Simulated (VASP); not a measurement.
# I (Im-3m) in VASP: electric field gradients with r2SCAN

Aim: the electric field gradients of I with r2SCAN.

All numbers are computed with VASP 6.6.1; they aren't measurements. Logs are shortened: lines on timing, memory, paths and dates and some standing lists are left out, and cuts for length are marked.

**1. The cell of the first run**

It takes space group Im-3m (No. 229, cubic). Conventional cell: a = 4.155 Å, b = 4.155 Å, c = 4.155 Å, α = 90.00°, β = 90.00°, γ = 90.00°. Within 4.7 Å of I (site symmetry m-3m) lie 14 I at 3.60 to 4.15 Å.

**2. Electric field gradients, r2SCAN**

Input file POSCAR:

```
I
1.0
   -2.0774101250      2.0774101250      2.0774101250
    2.0774101250     -2.0774101250      2.0774101250
    2.0774101250      2.0774101250     -2.0774101250
I
1
Direct
    0.0000000000      0.0000000000      0.0000000000
```

Input file INCAR.step1:

```
SYSTEM = I
PREC = Accurate
ENCUT = 520
ISMEAR = -1
SIGMA = 0.03
LREAL = .FALSE.
LASPH = .TRUE.
NELM = 100
NBANDS = 10
GGA = PE
ALGO = Normal
EDIFF = 1E-4
LWAVE = .TRUE.
LCHARG = .FALSE.
```

Input file INCAR.step2:

```
SYSTEM = I
PREC = Accurate
ENCUT = 520
EDIFF = 1E-8
ISMEAR = -1
SIGMA = 0.03
LREAL = .FALSE.
LASPH = .TRUE.
NELM = 100
ALGO = Normal
ISIF = 2
LWAVE = .FALSE.
LCHARG = .FALSE.
METAGGA = R2SCAN
LMIXTAU = .TRUE.
LEFG = .TRUE.
NBANDS = 10
ISTART = 1
```

Input file KPOINTS:

```
Automatic mesh
0
G
  14 14 14
  0 0 0
```

Potentials or basis: VASP PAW PBE potentials, release 64 (I).

On the command line:

```
> cat potpaw_PBE.64/I/POTCAR > POTCAR
> cp INCAR.step1 INCAR
> mpirun -np 1 vasp_std > vasp.out
> cp INCAR.step2 INCAR
> mpirun -np 1 vasp_std > vasp.out
```

OUTCAR:

```text
SYSTEM = I
   PREC = Accurate
   ENCUT = 520
   EDIFF = 1E-8
   ISMEAR = -1
   LREAL = .FALSE.
   LASPH = .TRUE.
   NELM = 100
   ISIF = 2
   METAGGA = R2SCAN
   ISTART = 1

 ion  position               nearest neighbor table
   1  0.000  0.000  0.000-

  LATTYP: Found a body centered cubic cell.
 ALAT       =     4.1548202500

  Lattice vectors:

 A1 = (  -2.0774101250,   2.0774101250,   2.0774101250)
 A2 = (   2.0774101250,  -2.0774101250,   2.0774101250)
 A3 = (   2.0774101250,   2.0774101250,  -2.0774101250)

Analysis of symmetry for initial positions (statically):
=====================================================================
 Subroutine PRICEL returns:
 Original cell was already a primitive cell.

 Routine SETGRP: Setting up the symmetry group for a
 body centered cubic supercell.

 Subroutine GETGRP returns: Found 48 space group operations
 (whereof 48 operations were pure point group operations)
 out of a pool of 48 trial point group operations.

The static configuration has the point symmetry O_h .

Analysis of symmetry for dynamics (positions and initial velocities):
=====================================================================
 Subroutine PRICEL returns:
 Original cell was already a primitive cell.

 Routine SETGRP: Setting up the symmetry group for a
 body centered cubic supercell.

 Subroutine GETGRP returns: Found 48 space group operations
 (whereof 48 operations were pure point group operations)
 out of a pool of 48 trial point group operations.

The dynamic configuration has the point symmetry O_h .

 Subroutine INISYM returns: Found 48 space group operations
 (whereof 48 operations are pure point group operations),
 and found     1 'primitive' translations

----------------------------------------------------------------------------------------

                                     Primitive cell

  volume of cell :      35.8614

  direct lattice vectors                    reciprocal lattice vectors
    -2.077410125  2.077410125  2.077410125     0.000000000  0.240684299  0.240684299
     2.077410125 -2.077410125  2.077410125     0.240684299  0.000000000  0.240684299
     2.077410125  2.077410125 -2.077410125     0.240684299  0.240684299  0.000000000

  length of vectors
     3.598179885  3.598179885  3.598179885     0.340379000  0.340379000  0.340379000

  position of ions in fractional coordinates (direct lattice)
     0.000000000  0.000000000  0.000000000

  ion indices of the primitive-cell ions
   primitive index   ion index
                 1           1

----------------------------------------------------------------------------------------

 KPOINTS: Automatic mesh

Automatic generation of k-mesh.
 Grid dimensions read from file:
 generate k-points for:   14   14   14

 Generating k-lattice:

  Cartesian coordinates                     Fractional coordinates (reciprocal lattice)
     0.000000000  0.017191736  0.017191736     0.071428571  0.000000000  0.000000000
     0.017191736  0.000000000  0.017191736     0.000000000  0.071428571  0.000000000
     0.017191736  0.017191736  0.000000000     0.000000000  0.000000000  0.071428571

  Length of vectors
     0.024312786  0.024312786  0.024312786

  Shift w.r.t. Gamma in fractional coordinates (k-lattice)
     0.000000000  0.000000000  0.000000000

 Subroutine IBZKPT returns following result:
 ===========================================

 Found    104 irreducible k-points:

 Following reciprocal coordinates:
            Coordinates               Weight
  0.000000  0.000000  0.000000      1.000000
  0.071429  0.000000  0.000000     12.000000
  0.142857  0.000000  0.000000     12.000000
  0.214286  0.000000  0.000000     12.000000
  0.285714  0.000000  0.000000     12.000000
  0.357143  0.000000  0.000000     12.000000
[... 16 lines left out ...]
  0.285714  0.285714  0.000000     24.000000
  0.357143  0.285714 -0.000000     24.000000
 [... further k-points ...]
   k-points           NKPTS =    104   k-points in BZ     NKDIM =    104   number of bands    NBANDS=     10
   number of dos      NEDOS =    301   number of ions     NIONS =      1
   total plane-waves  NPLWV =  21952
   dimension x,y,z NGX =    28 NGY =   28 NGZ =   28
   dimension x,y,z NGXF=    56 NGYF=   56 NGZF=   56
   ions per type =               1
   NGX,Y,Z   is equivalent  to a cutoff of  12.94, 12.94, 12.94 a.u.
   NGXF,Y,Z  is equivalent  to a cutoff of  25.87, 25.87, 25.87 a.u.
 SYSTEM =  I
   PREC   = accura    normal or accurate (medium, high low for compatibility)
   ISTART =      1    job   : 0-new  1-cont  2-samecut
   ICHARG =      0    charge: 1-file 2-atom 10-const
   ISPIN  =      1    spin polarized calculation?
   LNONCOLLINEAR =      F non collinear calculations
   LSORBIT =      F    spin-orbit coupling
   LASPH  =      T    aspherical Exc in radial PAW
   ENCUT  =  520.0 eV  38.22 Ry    6.18 a.u.   6.69  6.69  6.69*2*pi/ulx,y,z
   NELM   =    100;   NELMIN=  2; NELMDL=  0     # of ELM steps
   EDIFF  = 0.1E-07   stopping-criterion for ELM
   LREAL  =      F    real-space projection
   EDIFFG = 0.1E-06   stopping-criterion for IOM
   NSW    =      0    number of steps for IOM
   IBRION =     -1    ionic relax: 0-MD 1-quasi-New 2-CG
   NFREE  =      0    steps in history (QN), initial steepest desc. (CG)
   ISIF   =      2    stress and relaxation
   ISYM   =      2    0-nonsym 1-usesym 2-fastsym
   POTIM  = 0.5000    time-step for ionic-motion
   TEBEG  =    0.0;   TEEND  =   0.0 temperature during run
   PSTRESS=    0.0 pullay stress
   NELECT =       7.0000    total number of electrons
   NUPDOWN=      -1.0000    fix difference up-down
   EMIN   =  10.00;   EMAX   =-10.00  energy-range for DOS
   EFERMI =   0.00;   METHOD = LEGACY
   ISMEAR =    -1;   SIGMA  =   0.03  broadening in eV -4-tet -1-fermi 0-gaus
   EFERMI_NEDOS =   21; number of points for ismear=-14 and -15
   IALGO  =     38    algorithm
   IMIX   =      4    mixing-type and parameters
     AMIX     =   0.40;   BMIX     =  1.00
     AMIX_MAG =   1.60;   BMIX_MAG =  1.00
  volume/ion in A,a.u.               =      35.86       242.00
  Fermi-wavevector in a.u.,A,eV,Ry     =   0.949654  1.794585 12.270308  0.901842
  Thomas-Fermi vector in A             =   2.077957
   LORBIT       =      0    0 simple, 1 ext, 2 COOP (PROOUT), +10 PAW based schemes
   METAGGA = R2SCAN    functional components
   LHFCALC =     F    Hartree Fock is set to
   AEXX    =    0.0000 exact exchange contribution
   IVDW    =     0    specifies the selected vdW correction
   LEPSILON=     F    determine dielectric tensor
   LRPA    =     F    only Hartree local field effects (RPA)
 non-spin polarized calculation
  energy-cutoff  :      520.00
  volume of cell :       35.86
 maximum number of plane-waves:       978
   NGX = 13   NGY = 13   NGZ = 13

 number of electron       7.0000001 magnetization

 Free energy of the ion-electron system (eV)
  ---------------------------------------------------
  ext. energy  EPLUGINS =         0.00000000
  ---------------------------------------------------
  free energy    TOTEN  =       -24.05935560 eV

  energy without entropy =      -24.05230848  energy(sigma->0) =      -24.05583204

 E-fermi :   4.0978     XC(G=0):  -9.3853

 val. band max:        4.0922780261   @ k =  -0.3571  -0.3571   0.0714
 cond. band min:       4.0984796477   @ k =   0.1429   0.0714   0.0714
 fundamental gap:      0.0062016216
 Fermi energy:         4.0977996735

 k-point     1 :       0.0000    0.0000    0.0000
  band No.  band energies     occupation
      1      -9.7889      2.00000
      2       4.9075      0.00000
      3       4.9075      0.00000
      4       4.9075      0.00000
      5      11.9991      0.00000
      6      14.4072      0.00000
      7      14.4072      0.00000
      8      14.4072      0.00000
      9      16.7590      0.00000
     10      16.7590      0.00000

 k-point     2 :       0.0714    0.0000    0.0000
  band No.  band energies     occupation
      1      -9.7308      2.00000
      2       4.5234      0.00000
      3       4.7965      0.00000
      4       4.8925      0.00000
      5      12.3218      0.00000
      6      14.1280      0.00000
      7      14.2827      0.00000
      8      14.6788      0.00000
      9      16.0970      0.00000
     10      16.4809      0.00000
[... 274 lines left out ...]
 k-point    24 :       0.3571    0.2857   -0.0000
  band No.  band energies     occupation
      1      -8.0600      2.00000
      2       0.4061      2.00000
      3       1.0959      2.00000
      4       3.9658      1.97576
      5      11.8522      0.00000
      6      14.0832      0.00000
      7      14.9981      0.00000
      8      17.7352      0.00000
      9      19.0744      0.00000
     10      21.1146      0.00000

 [... further k-points ...]

------------------------ aborting loop because EDIFF is reached ----------------------------------------

  FORCE on cell =-STRESS in cart. coord.  units (eV):
  Direction    XX          YY          ZZ          XY          YZ          ZX
  --------------------------------------------------------------------------------------
  -------------------------------------------------------------------------------------
  Total       -0.0003447     -0.0003447     -0.0003447      0.0000000     -0.0000000      0.0000000
  in kB       -0.0153982     -0.0153982     -0.0153982      0.0000000     -0.0000000      0.0000000
  external PRESSURE =      -0.0153982 kB  Pullay stress =       0.0000000 kB

 VOLUME and BASIS-vectors are now :
 -----------------------------------------------------------------------------
  energy-cutoff  :      520.00
  volume of cell :       35.86
      direct lattice vectors                 reciprocal lattice vectors
    -2.077410125  2.077410125  2.077410125     0.000000000  0.240684299  0.240684299
     2.077410125 -2.077410125  2.077410125     0.240684299  0.000000000  0.240684299
     2.077410125  2.077410125 -2.077410125     0.240684299  0.240684299  0.000000000

 POSITION                                       TOTAL-FORCE (eV/Angst)
 -----------------------------------------------------------------------------------
      0.00000      0.00000      0.00000         0.000000     -0.000000     -0.000000
 -----------------------------------------------------------------------------------
    total drift:                               -0.000000      0.000000      0.000000

  FREE ENERGIE OF THE ION-ELECTRON SYSTEM (eV)
  ---------------------------------------------------
  free  energy   TOTEN  =       -24.0593555973 eV

  energy  without entropy=      -24.0523084792  energy(sigma->0) =      -24.05583204

 Electric field gradients (V/A^2)
---------------------------------------------------------------------
 ion       V_xx      V_yy      V_zz      V_xy      V_xz      V_yz
---------------------------------------------------------------------
   1      -0.000    -0.000    -0.000     0.000     0.000     0.000
---------------------------------------------------------------------

 Electric field gradients after diagonalization (V/A^2)
 (convention: |V_zz| > |V_xx| > |V_yy|)
----------------------------------------------------------------------
 ion       V_xx      V_yy      V_zz     asymmetry (V_yy - V_xx)/ V_zz
----------------------------------------------------------------------
   1      -0.000    -0.000     0.000       0.000
----------------------------------------------------------------------

           NMR quadrupolar parameters

 Cq : quadrupolar parameter    Cq=e*Q*V_zz/h
 eta: asymmetry parameters     (V_yy - V_xx)/ V_zz
 Q  : nuclear electric quadrupole moment in mb (millibarn)
----------------------------------------------------------------------
 ion       Cq(MHz)       eta       Q (mb)
----------------------------------------------------------------------
   1       0.000       0.000       1.000
----------------------------------------------------------------------
```

Wall time 4.2 min (1 thread of Intel Xeon 8259CL, shared host); peak memory 0.18 GiB.

What came out:

```
Free energy                             : -24.0594 eV
Pressure                                : 0.0 GPa
Band gap on the k mesh                  : zero (an odd number of electrons rules out a gap without spin polarisation)
Largest electric field gradient by atom : zero within the noise of the run
```

Caveat: the PAW data sets were made with another functional, which shifts forces and pressure a little; spin-orbit coupling is left out, which moves the levels of the heavy elements; an odd number of electrons without spin polarisation forces a metal; a magnetic or distorted state may lie lower.
